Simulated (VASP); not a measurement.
Wanted: the native input for a VASP 6.6.1 run.

```
Task                   : single point
Functional             : PBE
Potentials or basis    : VASP PAW PBE potentials, release 64 (Co)
Cutoff                 : 520 eV
k mesh                 : 10 × 10 × 14
Occupations            : fermi-dirac, width 0.05 eV
Spin                   : collinear spin, ferromagnetic start
Starting moments       : [1.697, 1.744, 1.744] μB
Dipole correction      : no
Further INCAR settings : ALGO = Normal; EDIFF = 1e-07; NBANDS = 24
```

The structure of Co lies in POSCAR:

```
Co
1.0
    4.0659868002      0.0000000000      0.0000000000
   -2.0329934001      3.5212478604      0.0000000000
    0.0000000000      0.0000000000      2.5025479266
Co
3
Direct
    1.0000000000      1.0000000000      0.0000000000
    0.3333333333      0.6666666667      0.5000000000
    0.6666666667      0.3333333333      0.5000000000
```

This isn't the form of Co at room conditions, which is hcp.

The input as run:

INCAR

```
PREC     = Accurate       # precision mode
ENCUT    = 520            # plane-wave cutoff, eV
EDIFF    = 1E-7           # SCF threshold, eV
ISMEAR   = -1             # smearing method
SIGMA    = 0.05           # smearing width, eV
LREAL    = F              # projectors in reciprocal space
LASPH    = T              # aspherical terms in the spheres
NELM     = 150            # most SCF steps
ALGO     = Normal         # electronic algorithm
ISIF     = 2              # what is computed and relaxed
LWAVE    = F              # write WAVECAR
LCHARG   = F              # write CHGCAR
ISPIN    = 2              # spin polarisation
MAGMOM   = 1.697 1.744 1.744 # initial moments
LORBIT   = 11             # projections on sites
LMAXMIX  = 4              # l up to which the mixer works
GGA      = PE             # functional
NBANDS   = 24             # bands
```

KPOINTS

```
Automatic mesh
0
Gamma
  10 10 14
```

Potentials or basis: VASP PAW PBE potentials, release 64 (Co).

Run with:

```bash
$ cat potpaw_PBE.64/Co/POTCAR > POTCAR
$ mpirun -np 1 vasp_std > vasp.out
```

Results of the run:

| Item | Value |
| --- | --- |
| Pressure | -13.6 GPa |
| Net moment | 5.09 μB per cell |
| Site moments | Co +1.71, +1.74 (each value once) μB |
| Valence electrons inside the program's atomic spheres | Co 8.06, 8.15 (each value once) |

Caveat: the cell stands under tension.

Run time: 2.9 min on 1 thread of Intel Xeon 8481C, on a shared host, peak memory 0.26 GiB.
